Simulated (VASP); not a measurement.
# HfB2N4 (I-42m) in VASP: single point with PBE

Aim: the single point of HfB2N4 with PBE.

Everything below comes from runs of VASP 6.6.1. Logs are shortened: lines on timing, memory, paths and dates and some standing lists are left out, and cuts for length are marked.

## 1. The cell of the first run

It takes space group I-42m (No. 121, tetragonal). Conventional cell: a = 3.620 Å, b = 3.620 Å, c = 9.862 Å, α = 90.00°, β = 90.00°, γ = 90.00°. Within 2.7 Å of Hf (site symmetry -42m) lie 4 N at 2.08 Å. B (site symmetry -4) has 4 N at 1.56 Å within 2.1 Å. N (site symmetry m) has 2 B at 1.56 Å and 1 Hf at 2.08 Å within 2.1 Å.

The cell was generated, and may not be a known phase.

## 2. Single point, PBE

Input file INCAR:

```
PREC = Accurate
ENCUT = 600
EDIFF = 1E-6
ISMEAR = 0
SIGMA = 0.2
LREAL = F
LASPH = T
NELM = 120
ALGO = Normal
ISIF = 2
LWAVE = F
LCHARG = F
GGA = PE
NBANDS = 27
GGA_COMPAT = F
```

Input file KPOINTS:

```
Automatic mesh
0
Gamma
  5 5 5
```

Input file POSCAR:

```
HfB2N4
1.0
   -1.8102026709      1.8102026709      4.9310334690
    1.8102026709     -1.8102026709      4.9310334690
    1.8102026709      1.8102026709     -4.9310334690
Hf B N
1 2 4
Direct
    0.5000000000      0.5000000000      0.0000000000
    0.2500000000      0.7500000000      0.5000000000
    0.7500000000      0.2500000000      0.5000000000
    0.3942538781      0.3942538781      0.4698988080
    0.6057461219      0.0756449299      0.0000000000
    0.0756449299      0.6057461219      0.0000000000
    0.9243550701      0.9243550701      0.5301011920
```

Potentials or basis: VASP PAW PBE potentials, release 64 (Hf_pv, B, N).

Launch:

```console
cat potpaw_PBE.64/Hf_pv/POTCAR potpaw_PBE.64/B/POTCAR potpaw_PBE.64/N/POTCAR > POTCAR
mpirun -np 1 vasp_std > vasp.out
```

OUTCAR:

```text
PREC = Accurate
   ENCUT = 600
   EDIFF = 1E-6
   ISMEAR = 0
   LREAL = F
   LASPH = T
   NELM = 120
   ISIF = 2
   GGA = PE

 ion  position               nearest neighbor table
   1  0.500  0.500  0.000-   7 2.08   5 2.08   6 2.08   4 2.08
   2  0.250  0.750  0.500-   4 1.56   5 1.56   6 1.56   7 1.56
   3  0.750  0.250  0.500-   4 1.56   6 1.56   5 1.56   7 1.56
   4  0.394  0.394  0.470-   2 1.56   3 1.56   1 2.08
   5  0.606  0.076  0.000-   3 1.56   2 1.56   1 2.08
   6  0.076  0.606  0.000-   2 1.56   3 1.56   1 2.08
   7  0.924  0.924  0.530-   2 1.56   3 1.56   1 2.08

  LATTYP: Found a body centered tetragonal cell.
 ALAT       =     3.6204053418
 C/A-ratio  =     2.7240228668

  Lattice vectors:

 A1 = (  -1.8102026709,   1.8102026709,   4.9310334690)
 A2 = (   1.8102026709,  -1.8102026709,   4.9310334690)
 A3 = (   1.8102026709,   1.8102026709,  -4.9310334690)

Analysis of symmetry for initial positions (statically):
=====================================================================
 Subroutine PRICEL returns:
 Original cell was already a primitive cell.

 Routine SETGRP: Setting up the symmetry group for a
 body centered tetragonal supercell.

 Subroutine GETGRP returns: Found  8 space group operations
 (whereof  8 operations were pure point group operations)
 out of a pool of 16 trial point group operations.

The static configuration has the point symmetry D_2d.

Analysis of symmetry for dynamics (positions and initial velocities):
=====================================================================
 Subroutine PRICEL returns:
 Original cell was already a primitive cell.

 Routine SETGRP: Setting up the symmetry group for a
 body centered tetragonal supercell.

 Subroutine GETGRP returns: Found  8 space group operations
 (whereof  8 operations were pure point group operations)
 out of a pool of 16 trial point group operations.

The dynamic configuration has the point symmetry D_2d.

 Subroutine INISYM returns: Found  8 space group operations
 (whereof  8 operations are pure point group operations),
 and found     1 'primitive' translations

----------------------------------------------------------------------------------------

                                     Primitive cell

  volume of cell :      64.6327

  direct lattice vectors                    reciprocal lattice vectors
    -1.810202671  1.810202671  4.931033469     0.000000000  0.276212166  0.101398622
     1.810202671 -1.810202671  4.931033469     0.276212166  0.000000000  0.101398622
     1.810202671  1.810202671 -4.931033469     0.276212166  0.276212166  0.000000000

  length of vectors
     5.555966027  5.555966027  5.555966027     0.294236029  0.294236029  0.390622991

  position of ions in fractional coordinates (direct lattice)
     0.500000000  0.500000000  0.000000000
     0.250000000  0.750000000  0.500000000
     0.750000000  0.250000000  0.500000000
     0.394253878  0.394253878  0.469898808
     0.605746122  0.075644930  0.000000000
     0.075644930  0.605746122  0.000000000
     0.924355070  0.924355070  0.530101192

  ion indices of the primitive-cell ions
   primitive index   ion index
                 1           1
                 2           2
                 3           3
                 4           4
                 5           5
                 6           6
                 7           7

----------------------------------------------------------------------------------------

 KPOINTS: Automatic mesh

Automatic generation of k-mesh.
 Grid dimensions read from file:
 generate k-points for:    5    5    5

 Generating k-lattice:

  Cartesian coordinates                     Fractional coordinates (reciprocal lattice)
     0.000000000  0.055242433  0.020279724     0.200000000 -0.000000000  0.000000000
     0.055242433  0.000000000  0.020279724    -0.000000000  0.200000000  0.000000000
     0.055242433  0.055242433  0.000000000     0.000000000  0.000000000  0.200000000

  Length of vectors
     0.058847206  0.058847206  0.078124598

  Shift w.r.t. Gamma in fractional coordinates (k-lattice)
     0.000000000  0.000000000  0.000000000

 Subroutine IBZKPT returns following result:
 ===========================================

 Found     18 irreducible k-points:

 Following reciprocal coordinates:
            Coordinates               Weight
  0.000000  0.000000  0.000000      1.000000
  0.200000 -0.000000  0.000000      8.000000
  0.400000 -0.000000  0.000000      8.000000
  0.200000  0.200000  0.000000      8.000000
  0.400000  0.200000  0.000000     16.000000
 -0.400000  0.200000 -0.000000     16.000000
[... 10 lines left out ...]
 -0.400000  0.400000  0.400000      4.000000
 -0.400000 -0.400000  0.400000      2.000000
   k-points           NKPTS =     18   k-points in BZ     NKDIM =     18   number of bands    NBANDS=     27
   number of dos      NEDOS =    301   number of ions     NIONS =      7
   total plane-waves  NPLWV = 110592
   dimension x,y,z NGX =    48 NGY =   48 NGZ =   48
   dimension x,y,z NGXF=    96 NGYF=   96 NGZF=   96
   ions per type =               1   2   4
   NGX,Y,Z   is equivalent  to a cutoff of  14.36, 14.36, 14.36 a.u.
   NGXF,Y,Z  is equivalent  to a cutoff of  28.73, 28.73, 28.73 a.u.
 SYSTEM =  unknown system
   PREC   = accura    normal or accurate (medium, high low for compatibility)
   ISTART =      0    job   : 0-new  1-cont  2-samecut
   ICHARG =      2    charge: 1-file 2-atom 10-const
   ISPIN  =      1    spin polarized calculation?
   LNONCOLLINEAR =      F non collinear calculations
   LSORBIT =      F    spin-orbit coupling
   LASPH  =      T    aspherical Exc in radial PAW
   ENCUT  =  600.0 eV  44.10 Ry    6.64 a.u.  11.10 11.10 11.10*2*pi/ulx,y,z
   NELM   =    120;   NELMIN=  2; NELMDL= -5     # of ELM steps
   EDIFF  = 0.1E-05   stopping-criterion for ELM
   LREAL  =      F    real-space projection
   EDIFFG = 0.1E-04   stopping-criterion for IOM
   NSW    =      0    number of steps for IOM
   IBRION =     -1    ionic relax: 0-MD 1-quasi-New 2-CG
   NFREE  =      0    steps in history (QN), initial steepest desc. (CG)
   ISIF   =      2    stress and relaxation
   ISYM   =      2    0-nonsym 1-usesym 2-fastsym
   POTIM  = 0.5000    time-step for ionic-motion
   TEBEG  =    0.0;   TEEND  =   0.0 temperature during run
   PSTRESS=    0.0 pullay stress
   NELECT =      36.0000    total number of electrons
   NUPDOWN=      -1.0000    fix difference up-down
   EMIN   =  10.00;   EMAX   =-10.00  energy-range for DOS
   EFERMI =   0.00;   METHOD = LEGACY
   ISMEAR =     0;   SIGMA  =   0.20  broadening in eV -4-tet -1-fermi 0-gaus
   EFERMI_NEDOS =   21; number of points for ismear=-14 and -15
   IALGO  =     38    algorithm
   IMIX   =      4    mixing-type and parameters
     AMIX     =   0.40;   BMIX     =  1.00
     AMIX_MAG =   1.60;   BMIX_MAG =  1.00
  volume/ion in A,a.u.               =       9.23        62.31
  Fermi-wavevector in a.u.,A,eV,Ry     =   1.346971  2.545406 24.685467  1.814331
  Thomas-Fermi vector in A             =   2.474760
   LORBIT       =      0    0 simple, 1 ext, 2 COOP (PROOUT), +10 PAW based schemes
   GGA     = PE    functional components
   LHFCALC =     F    Hartree Fock is set to
   AEXX    =    0.0000 exact exchange contribution
   IVDW    =     0    specifies the selected vdW correction
   LEPSILON=     F    determine dielectric tensor
   LRPA    =     F    only Hartree local field effects (RPA)
 non-spin polarized calculation
 Gauss-broadening in eV      SIGMA  =   0.20
  energy-cutoff  :      600.00
  volume of cell :       64.63
 maximum number of plane-waves:      2176
 NGX is ok and might be reduce to    48

 number of electron      36.0000001 magnetization

 Free energy of the ion-electron system (eV)
  ---------------------------------------------------
  ext. energy  EPLUGINS =         0.00000000
  ---------------------------------------------------
  free energy    TOTEN  =       -60.09339916 eV

  energy without entropy =      -60.06370935  energy(sigma->0) =      -60.07855425

 E-fermi :   5.2525     XC(G=0): -11.5539

 val. band max:        5.0653553386   @ k =  -0.2000  -0.4000   0.2000
 cond. band min:       5.2767928494   @ k =   0.2000  -0.0000   0.0000
 fundamental gap:      0.2114375108
 Fermi energy:         5.2524777661

 k-point     1 :       0.0000    0.0000    0.0000
  band No.  band energies     occupation
      1     -25.4690      2.00000
      2     -25.4690      2.00000
      3     -25.2675      2.00000
      4     -13.1794      2.00000
      5      -9.0444      2.00000
      6      -8.3482      2.00000
[... 19 lines left out ...]
     26      13.4864      0.00000
     27      16.8645      0.00000

 k-point     2 :       0.2000   -0.0000    0.0000
  band No.  band energies     occupation
      1     -25.5101      2.00000
      2     -25.4656      2.00000
      3     -25.2616      2.00000
      4     -12.8274      2.00000
      5      -9.2532      2.00000
      6      -8.8374      2.00000
[... 19 lines left out ...]
     26      14.1282      0.00000
     27      15.9390      0.00000

 k-point     3 :       0.4000   -0.0000    0.0000
  band No.  band energies     occupation
      1     -25.5756      2.00000
      2     -25.4602      2.00000
      3     -25.2520      2.00000
      4     -11.8701      2.00000
      5     -10.5083      2.00000
      6      -8.8920      2.00000
[... 414 lines left out ...]
      1     -25.5104      2.00000
      2     -25.4661      2.00000
      3     -25.2692      2.00000
      4     -12.4531      2.00000
      5      -9.6872      2.00000
      6      -9.0832      2.00000
[... 19 lines left out ...]
     26      14.2536      0.00000
     27      14.6800      0.00000

 k-point    18 :      -0.4000   -0.4000    0.4000
  band No.  band energies     occupation
      1     -25.4695      2.00000
      2     -25.4695      2.00000
      3     -25.2769      2.00000
      4     -12.7691      2.00000
      5      -9.8273      2.00000
      6      -8.3069      2.00000
[... 19 lines left out ...]
     26      14.4466      0.00000
     27      14.4474      0.00000

------------------------ aborting loop because EDIFF is reached ----------------------------------------

  FORCE on cell =-STRESS in cart. coord.  units (eV):
  Direction    XX          YY          ZZ          XY          YZ          ZX
  --------------------------------------------------------------------------------------
  -------------------------------------------------------------------------------------
  Total       -0.2221660     -0.2221660     -0.3361708      0.0000000      0.0000000      0.0000000
  in kB       -5.5072621     -5.5072621     -8.3333240      0.0000000      0.0000000      0.0000000
  external PRESSURE =      -6.4492827 kB  Pullay stress =       0.0000000 kB

 VOLUME and BASIS-vectors are now :
 -----------------------------------------------------------------------------
  energy-cutoff  :      600.00
  volume of cell :       64.63
      direct lattice vectors                 reciprocal lattice vectors
    -1.810202671  1.810202671  4.931033469     0.000000000  0.276212166  0.101398622
     1.810202671 -1.810202671  4.931033469     0.276212166  0.000000000  0.101398622
     1.810202671  1.810202671 -4.931033469     0.276212166  0.276212166  0.000000000

 POSITION                                       TOTAL-FORCE (eV/Angst)
 -----------------------------------------------------------------------------------
      0.00000      0.00000      4.93103         0.000000     -0.000000      0.000000
      1.81020     -0.00000      2.46552         0.000000     -0.000000      0.000000
     -0.00000      1.81020      2.46552         0.000000     -0.000000      0.000000
      0.85061      0.85061      1.57107         0.025756      0.025756     -0.060374
     -0.95959      0.95959      3.35996         0.025756     -0.025756      0.060374
      0.95959     -0.95959      3.35996        -0.025756      0.025756      0.060374
      0.95959      0.95959      6.50210        -0.025756     -0.025756     -0.060374
 -----------------------------------------------------------------------------------
    total drift:                               -0.000000     -0.000000     -0.000001

  FREE ENERGIE OF THE ION-ELECTRON SYSTEM (eV)
  ---------------------------------------------------
  free  energy   TOTEN  =       -60.0933991557 eV

  energy  without entropy=      -60.0637093480  energy(sigma->0) =      -60.07855425
```

It took 2.3 min on 1 thread of Intel Xeon 8481C, shared host; peak memory 0.34 GiB.

What came out:

- Free energy: -60.0934 eV
- Pressure: -0.6 GPa
- Largest force: 0.071 eV/Å
- Band gap on the k mesh: zero (bands 18 and 19 overlap by 1.18 eV)

Forces in eV/Å, atoms in the order of the input:
```
Hf   0.000  0.000  0.000
B    0.000  0.000  0.000
B    0.000  0.000  0.000
N    0.026  0.026 -0.060
N    0.026 -0.026  0.060
N   -0.026  0.026  0.060
N   -0.026 -0.026 -0.060
```

Levels at points of the mesh, in eV from the Fermi level:
```
           k point  band 14  band 15  band 16  band 17  band 18  band 19  band 20  band 21  band 22  band 23
(0.00, 0.00, 0.00)    -3.26    -3.26    -3.08    -1.37     0.26     0.26     1.60     2.46     2.97     4.39
```

Caveat: the k points lie up to 0.37 Å⁻¹ apart, too coarse for converged energies and pressures of a metal; spin-orbit coupling is left out, which moves the levels of the heavy elements.

The gap in the log of VASP goes by the Fermi energy; the results here count the filled bands.